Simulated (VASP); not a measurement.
# GaSi16 (a cell with a defect) in VASP: single point with LDA

Aim: the single point of GaSi16 (a cell with a defect) with LDA.

Everything below comes from runs of VASP 6.6.1. Logs are shortened: lines on timing, memory, paths and dates and some standing lists are left out, and cuts for length are marked.

## Step 1: The cell of the first run

The cell holds a defect, 17 atoms: a = 7.679 Å, b = 7.679 Å, c = 7.679 Å, α = 60.00°, β = 60.00°, γ = 60.00°.

## Step 2: Single point, LDA, collinear spin, zero start

INCAR reads:

```
  PREC = Accurate
  ENCUT = 520
  EDIFF = 1E-7
  ISMEAR = -1
  SIGMA = 0.05
  LREAL = Auto
  LASPH = T
  NELM = 150
  ALGO = Normal
  ISIF = 2
  LWAVE = F
  LCHARG = F
  ISPIN = 2
  MAGMOM = 0 0 0 0 0 0 0 0 0 0 0 0 0 0 0 0 0
  LORBIT = 11
  GGA = CA
  NBANDS = 56
```

KPOINTS reads:

```
regular mesh
0
Gamma
  2 2 2
```

POSCAR reads:

```
GaSi16
1.0
    0.0000000000      5.4300000000      5.4300000000
    5.4300000000      0.0000000000      5.4300000000
    5.4300000000      5.4300000000      0.0000000000
Si Ga
16 1
Direct
    0.0178480663      0.0177749540     -0.0531097606
    0.1148426335      0.1148212707      0.1176376611
   -0.0008922652     -0.0009534070      0.4899068140
    0.1427952118      0.1427340700      0.5719830571
   -0.0278225599      0.5101549724      0.0076094843
    0.1147547882      0.6530063536      0.1176553407
   -0.0008883057      0.5121842541      0.4899142726
    0.1129142726      0.6260023020      0.6353199816
    0.5102084715     -0.0279044199      0.0075988950
    0.6530863720      0.1147001842      0.1176627993
    0.5122452118     -0.0009496317      0.4899148250
    0.6260639963      0.1128500000      0.6353188766
    0.5103484346      0.5103333333      0.0075576427
    0.6073654696      0.6072921731      0.1783568140
    0.4823810313      0.4823160221      0.5532609576
    0.6260793738      0.6260211786      0.6353195212
    0.3126907919      0.3125661142      1.0626373849
```

Potentials or basis: VASP PAW LDA potentials, release 64 (Si, Ga_d).

On the command line:

```sh
$ cat potpaw_LDA.64/Si/POTCAR potpaw_LDA.64/Ga_d/POTCAR > POTCAR
$ mpirun -np 1 vasp_std > vasp.out
```

OUTCAR:

```text
PREC = Accurate
   ENCUT = 520
   EDIFF = 1E-7
   ISMEAR = -1
   LREAL = Auto
   LASPH = T
   NELM = 150
   ISIF = 2
   ISPIN = 2
   LORBIT = 11
   GGA = CA

 ion  position               nearest neighbor table
   1  0.018  0.018  0.947-  10 2.31   6 2.31   2 2.31   4 2.35
   2  0.115  0.115  0.118-   1 2.31   3 2.34  17 2.41   5 2.48   9 2.48
   3  0.999  0.999  0.490-   4 2.33   2 2.34  12 2.34   8 2.34
   4  0.143  0.143  0.572-  11 2.33   7 2.33   3 2.33   1 2.35
   5  0.972  0.510  0.008-  14 2.31   8 2.34  17 2.41   2 2.48   6 2.48
   6  0.115  0.653  0.118-   1 2.31   7 2.34  17 2.41   5 2.48  13 2.48
   7  0.999  0.512  0.490-   4 2.33   6 2.34   8 2.34  16 2.34
   8  0.113  0.626  0.635-  15 2.33   5 2.34   7 2.34   3 2.34
   9  0.510  0.972  0.008-  14 2.31  12 2.34  17 2.41   2 2.48  10 2.48
  10  0.653  0.115  0.118-   1 2.31  11 2.34  17 2.41   9 2.48  13 2.48
  11  0.512  0.999  0.490-   4 2.33  10 2.34  12 2.34  16 2.34
  12  0.626  0.113  0.635-  15 2.33   9 2.34  11 2.34   3 2.34
  13  0.510  0.510  0.008-  14 2.31  16 2.34  17 2.41   6 2.48  10 2.48
  14  0.607  0.607  0.178-  13 2.31   9 2.31   5 2.31  15 2.35
  15  0.482  0.482  0.553-  16 2.33  12 2.33   8 2.33  14 2.35
  16  0.626  0.626  0.635-  15 2.33  13 2.34  11 2.34   7 2.34
  17  0.313  0.313  0.063-  13 2.41  10 2.41   6 2.41   9 2.41   5 2.41   2 2.41

  LATTYP: Found a face centered cubic cell.
 ALAT       =    10.8600000000

  Lattice vectors:

 A1 = (   0.0000000000,   5.4300000000,   5.4300000000)
 A2 = (   5.4300000000,   0.0000000000,   5.4300000000)
 A3 = (   5.4300000000,   5.4300000000,   0.0000000000)

Analysis of symmetry for initial positions (statically):
=====================================================================
 Subroutine PRICEL returns:
 Original cell was already a primitive cell.

 Routine SETGRP: Setting up the symmetry group for a
 face centered cubic supercell.

 Subroutine GETGRP returns: Found  1 space group operations
 (whereof  1 operations were pure point group operations)
 out of a pool of 48 trial point group operations.

The static configuration has the point symmetry C_1 .

Analysis of symmetry for dynamics (positions and initial velocities):
=====================================================================
 Subroutine PRICEL returns:
 Original cell was already a primitive cell.

 Routine SETGRP: Setting up the symmetry group for a
 face centered cubic supercell.

 Subroutine GETGRP returns: Found  1 space group operations
 (whereof  1 operations were pure point group operations)
 out of a pool of 48 trial point group operations.

The dynamic configuration has the point symmetry C_1 .

Analysis of structural, dynamic, and magnetic symmetry:
=====================================================================
 Subroutine PRICEL returns:
 Original cell was already a primitive cell.

 Routine SETGRP: Setting up the symmetry group for a
 face centered cubic supercell.

 Subroutine GETGRP returns: Found  1 space group operations
 (whereof  1 operations were pure point group operations)
 out of a pool of 48 trial point group operations.

The overall configuration has the point symmetry C_1 .

 Subroutine INISYM returns: Found  1 space group operations
 (whereof  1 operations are pure point group operations),
 and found     1 'primitive' translations

----------------------------------------------------------------------------------------

                                     Primitive cell

  volume of cell :     320.2060

  direct lattice vectors                    reciprocal lattice vectors
     0.000000000  5.430000000  5.430000000    -0.092081031  0.092081031  0.092081031
     5.430000000  0.000000000  5.430000000     0.092081031 -0.092081031  0.092081031
     5.430000000  5.430000000  0.000000000     0.092081031  0.092081031 -0.092081031

  length of vectors
     7.679179644  7.679179644  7.679179644     0.159489025  0.159489025  0.159489025

  position of ions in fractional coordinates (direct lattice)
     0.017848066  0.017774954  0.946890239
     0.114842633  0.114821271  0.117637661
     0.999107735  0.999046593  0.489906814
     0.142795212  0.142734070  0.571983057
     0.972177440  0.510154972  0.007609484
     0.114754788  0.653006354  0.117655341
[... 9 lines left out ...]
     0.626079374  0.626021179  0.635319521
     0.312690792  0.312566114  0.062637385

  ion indices of the primitive-cell ions
   primitive index   ion index
                 1           1
                 2           2
                 3           3
                 4           4
                 5           5
                 6           6
[... 9 lines left out ...]
                16          16
                17          17

----------------------------------------------------------------------------------------

 KPOINTS: regular mesh

Automatic generation of k-mesh.
 Grid dimensions read from file:
 generate k-points for:    2    2    2

 Generating k-lattice:

  Cartesian coordinates                     Fractional coordinates (reciprocal lattice)
    -0.046040516  0.046040516  0.046040516     0.500000000  0.000000000  0.000000000
     0.046040516 -0.046040516  0.046040516     0.000000000  0.500000000  0.000000000
     0.046040516  0.046040516 -0.046040516     0.000000000  0.000000000  0.500000000

  Length of vectors
     0.079744512  0.079744512  0.079744512

  Shift w.r.t. Gamma in fractional coordinates (k-lattice)
     0.000000000  0.000000000  0.000000000

 Subroutine IBZKPT returns following result:
 ===========================================

 Found      8 irreducible k-points:

 Following reciprocal coordinates:
            Coordinates               Weight
  0.000000  0.000000  0.000000      1.000000
  0.500000  0.000000  0.000000      1.000000
  0.000000  0.500000  0.000000      1.000000
  0.000000  0.000000  0.500000      1.000000
  0.500000  0.500000  0.500000      1.000000
  0.500000  0.500000  0.000000      1.000000
  0.000000  0.500000  0.500000      1.000000
  0.500000  0.000000  0.500000      1.000000
   k-points           NKPTS =      8   k-points in BZ     NKDIM =      8   number of bands    NBANDS=     56
   number of dos      NEDOS =    301   number of ions     NIONS =     17
   total plane-waves  NPLWV = 216000
   dimension x,y,z NGX =    60 NGY =   60 NGZ =   60
   dimension x,y,z NGXF=   120 NGYF=  120 NGZF=  120
   ions per type =              16   1
   NGX,Y,Z   is equivalent  to a cutoff of  12.99, 12.99, 12.99 a.u.
   NGXF,Y,Z  is equivalent  to a cutoff of  25.98, 25.98, 25.98 a.u.
 SYSTEM =  unknown system
   PREC   = accura    normal or accurate (medium, high low for compatibility)
   ISTART =      0    job   : 0-new  1-cont  2-samecut
   ICHARG =      2    charge: 1-file 2-atom 10-const
   ISPIN  =      2    spin polarized calculation?
   LNONCOLLINEAR =      F non collinear calculations
   LSORBIT =      F    spin-orbit coupling
   LASPH  =      T    aspherical Exc in radial PAW
   ENCUT  =  520.0 eV  38.22 Ry    6.18 a.u.  14.28 14.28 14.28*2*pi/ulx,y,z
   NELM   =    150;   NELMIN=  2; NELMDL= -5     # of ELM steps
   EDIFF  = 0.1E-06   stopping-criterion for ELM
   LREAL  =      T    real-space projection
   EDIFFG = 0.1E-05   stopping-criterion for IOM
   NSW    =      0    number of steps for IOM
   IBRION =     -1    ionic relax: 0-MD 1-quasi-New 2-CG
   NFREE  =      0    steps in history (QN), initial steepest desc. (CG)
   ISIF   =      2    stress and relaxation
   ISYM   =      2    0-nonsym 1-usesym 2-fastsym
   POTIM  = 0.5000    time-step for ionic-motion
   TEBEG  =    0.0;   TEEND  =   0.0 temperature during run
   PSTRESS=    0.0 pullay stress
   NELECT =      77.0000    total number of electrons
   NUPDOWN=      -1.0000    fix difference up-down
   EMIN   =  10.00;   EMAX   =-10.00  energy-range for DOS
   EFERMI =   0.00;   METHOD = LEGACY
   ISMEAR =    -1;   SIGMA  =   0.05  broadening in eV -4-tet -1-fermi 0-gaus
   EFERMI_NEDOS =   21; number of points for ismear=-14 and -15
   IALGO  =     38    algorithm
   IMIX   =      4    mixing-type and parameters
     AMIX     =   0.40;   BMIX     =  1.00
     AMIX_MAG =   1.60;   BMIX_MAG =  1.00
  volume/ion in A,a.u.               =      18.84       127.11
  Fermi-wavevector in a.u.,A,eV,Ry     =   1.018033  1.923804 14.100962  1.036391
  Thomas-Fermi vector in A             =   2.151468
   LORBIT       =     11    0 simple, 1 ext, 2 COOP (PROOUT), +10 PAW based schemes
   GGA     = CA    functional components
   LHFCALC =     F    Hartree Fock is set to
   AEXX    =    0.0000 exact exchange contribution
   IVDW    =     0    specifies the selected vdW correction
   LEPSILON=     F    determine dielectric tensor
   LRPA    =     F    only Hartree local field effects (RPA)
 spin polarized calculation
  energy-cutoff  :      520.00
  volume of cell :      320.21
 maximum number of plane-waves:      8646
 NGX is ok and might be reduce to    60

 number of electron      77.0000008 magnetization      -0.0000062

 number of electron      77.0000008 magnetization       0.0000007

 Free energy of the ion-electron system (eV)
  ---------------------------------------------------
  ext. energy  EPLUGINS =         0.00000000
  ---------------------------------------------------
  free energy    TOTEN  =       -94.75461685 eV

  energy without entropy =      -94.68214480  energy(sigma->0) =      -94.71838082

 E-fermi :   6.6015     XC(G=0):  -9.9301

 val. band max:        6.5687405054   @ k =   0.5000   0.5000   0.5000
 cond. band min:       6.6154229101   @ k =   0.0000   0.0000   0.0000
 fundamental gap:      0.0466824047
 Fermi energy:         6.6014750242

 spin component 1

 k-point     1 :       0.0000    0.0000    0.0000
  band No.  band energies     occupation
      1      -8.9326      1.00000
      2      -8.9326      1.00000
      3      -8.8354      1.00000
      4      -8.7526      1.00000
      5      -8.7526      1.00000
      6      -6.1284      1.00000
[... 42 lines left out ...]
     49       8.0383      0.00000
     50       8.6865      0.00000
[... 369 lines left out ...]
     49      10.2192      0.00000
     50      10.4115      0.00000
 Fermi energy:         6.6014750242

 spin component 2

 k-point     1 :       0.0000    0.0000    0.0000
  band No.  band energies     occupation
      1      -8.9326      1.00000
      2      -8.9326      1.00000
      3      -8.8354      1.00000
      4      -8.7526      1.00000
      5      -8.7526      1.00000
      6      -6.1284      1.00000
[... 42 lines left out ...]
     49       8.0383      0.00000
     50       8.6865      0.00000
[... 369 lines left out ...]
     49      10.2192      0.00000
     50      10.4115      0.00000
 [bands above 50 left out]

------------------------ aborting loop because EDIFF is reached ----------------------------------------

  FORCE on cell =-STRESS in cart. coord.  units (eV):
  Direction    XX          YY          ZZ          XY          YZ          ZX
  --------------------------------------------------------------------------------------
  -------------------------------------------------------------------------------------
  Total        4.1905925      4.1899576      4.1891506     -1.5336402      1.5356905      1.5356456
  in kB       20.9679769     20.9648002     20.9607622     -7.6736958      7.6839549      7.6837303
  external PRESSURE =      20.9645131 kB  Pullay stress =       0.0000000 kB

 VOLUME and BASIS-vectors are now :
 -----------------------------------------------------------------------------
  energy-cutoff  :      520.00
  volume of cell :      320.21
      direct lattice vectors                 reciprocal lattice vectors
     0.000000000  5.430000000  5.430000000    -0.092081031  0.092081031  0.092081031
     5.430000000  0.000000000  5.430000000     0.092081031 -0.092081031  0.092081031
     5.430000000  5.430000000  0.000000000     0.092081031  0.092081031 -0.092081031

 POSITION                                       TOTAL-FORCE (eV/Angst)
 -----------------------------------------------------------------------------------
      5.23813      5.23853      0.19343        -0.006893     -0.007365      0.007121
      1.26225      1.26237      1.24707        -0.014276     -0.013732      0.017511
      8.08502      8.08535     10.84998         0.018652      0.018543     -0.029935
      3.88091      3.88125      1.55042        -0.011701     -0.012013      0.012974
      2.81146      5.32024      8.04906         0.014669      0.014867     -0.011929
      4.18469      1.26199      4.16894        -0.019043     -0.012742      0.015051
[... 9 lines left out ...]
      6.84908      6.84940      6.79891        -0.018975     -0.018518      0.027476
      2.03736      2.03803      3.39515        -0.000579     -0.002090     -0.002738
 -----------------------------------------------------------------------------------
    total drift:                                0.005475      0.007369     -0.004083

  FREE ENERGIE OF THE ION-ELECTRON SYSTEM (eV)
  ---------------------------------------------------
  free  energy   TOTEN  =       -94.7546168456 eV

  energy  without entropy=      -94.6821447996  energy(sigma->0) =      -94.71838082

 total charge

# of ion       s       p       d       tot
------------------------------------------
    1        0.765   0.961   0.000   1.725
    2        0.765   0.922   0.000   1.688
    3        0.752   0.955   0.000   1.707
    4        0.752   0.956   0.000   1.708
    5        0.766   0.922   0.000   1.687
    6        0.766   0.922   0.000   1.687
[... 9 lines left out ...]
   16        0.752   0.955   0.000   1.707
   17        1.030   0.884  10.045  11.959
--------------------------------------------------
tot         13.168  15.982  10.045  39.195

 magnetization (x)

# of ion       s       p       d       tot
------------------------------------------
    1        0.000   0.000   0.000   0.000
    2       -0.000   0.000   0.000   0.000
    3       -0.000  -0.000   0.000  -0.000
    4       -0.000   0.000   0.000  -0.000
    5        0.000   0.000   0.000   0.000
    6       -0.000  -0.000   0.000  -0.000
[... 9 lines left out ...]
   16       -0.000  -0.000   0.000  -0.000
   17       -0.000   0.000   0.000   0.000
--------------------------------------------------
tot         -0.000   0.000   0.000  -0.000
```

Wall time 6.4 min (1 thread of AMD EPYC 9R14 (Zen 4), shared host); peak memory 0.47 GiB.

What came out:

* Free energy: -94.7546 eV
* Pressure: 2.1 GPa
* Largest force: 0.040 eV/Å
* Net moment: 0.00 μB per cell
* Valence electrons inside the program's atomic spheres: Si 1.73, 1.69, 1.71 (each value once); Ga 11.96

Forces on the atoms (eV/Å):
```
Si  -0.007 -0.007  0.007
Si  -0.014 -0.014  0.018
Si   0.019  0.019 -0.030
Si  -0.012 -0.012  0.013
Si   0.015  0.015 -0.012
Si  -0.019 -0.013  0.015
Si   0.029  0.018 -0.019
Si  -0.018 -0.026  0.018
Si   0.015  0.016 -0.012
Si  -0.013 -0.019  0.015
Si   0.018  0.029 -0.019
Si  -0.026 -0.018  0.018
Si   0.015  0.015 -0.016
Si   0.007  0.007 -0.008
Si   0.011  0.011 -0.012
Si  -0.019 -0.019  0.027
Ga  -0.001 -0.002 -0.003
```

Stress tensor (GPa, compression positive):
```
 2.10 -0.77  0.77
-0.77  2.10  0.77
 0.77  0.77  2.10
```

Levels at points of the mesh, in eV from the Fermi level:
Spin up:
```
           k point  band 36  band 37  band 38  band 39  band 40  band 41
(0.00, 0.00, 0.00)    -0.96    -0.47    -0.41    -0.41     0.01     0.01
(0.50, 0.00, 0.00)    -1.29    -1.23    -0.29    -0.03     0.47     0.83
(0.00, 0.50, 0.00)    -1.29    -1.23    -0.29    -0.03     0.47     0.83
(0.00, 0.00, 0.50)    -1.12    -1.12    -0.96     0.26     0.61     0.61
(0.50, 0.50, 0.50)    -1.29    -1.23    -0.29    -0.03     0.47     0.83
(0.50, 0.50, 0.00)    -1.74    -1.67    -0.11     0.09     0.96     1.52
(0.00, 0.50, 0.50)    -1.74    -1.67    -0.11     0.09     0.96     1.52
(0.50, 0.00, 0.50)    -1.74    -1.67    -0.11     0.09     0.96     1.52
```
Spin down:
| k point | band 34 | band 35 | band 36 | band 37 | band 38 | band 39 | band 40 | band 41 | band 42 | band 43 |
| --- | --- | --- | --- | --- | --- | --- | --- | --- | --- | --- |
| (0.00, 0.00, 0.00) | -1.58 | -1.38 | -0.96 | -0.47 | -0.41 | -0.41 | 0.01 | 0.01 | 0.21 | 0.21 |
| (0.50, 0.00, 0.00) | -1.38 | -1.35 | -1.29 | -1.23 | -0.29 | -0.03 | 0.47 | 0.83 | 0.89 | 1.04 |
| (0.00, 0.50, 0.00) | -1.38 | -1.35 | -1.29 | -1.23 | -0.29 | -0.03 | 0.47 | 0.83 | 0.89 | 1.04 |
| (0.00, 0.00, 0.50) | -1.21 | -1.21 | -1.12 | -1.12 | -0.96 | 0.26 | 0.61 | 0.61 | 1.20 | 1.20 |
| (0.50, 0.50, 0.50) | -1.38 | -1.35 | -1.29 | -1.23 | -0.29 | -0.03 | 0.47 | 0.83 | 0.89 | 1.04 |
| (0.50, 0.50, 0.00) | -2.03 | -1.85 | -1.74 | -1.67 | -0.11 | 0.09 | 0.96 | 1.52 | 1.55 | 1.84 |
| (0.00, 0.50, 0.50) | -2.03 | -1.85 | -1.74 | -1.67 | -0.11 | 0.09 | 0.96 | 1.52 | 1.55 | 1.84 |
| (0.50, 0.00, 0.50) | -2.03 | -1.85 | -1.74 | -1.67 | -0.11 | 0.09 | 0.96 | 1.52 | 1.55 | 1.84 |

Caveat: the k points lie up to 0.50 Å⁻¹ apart; no moment was typed at the start, so none could form.
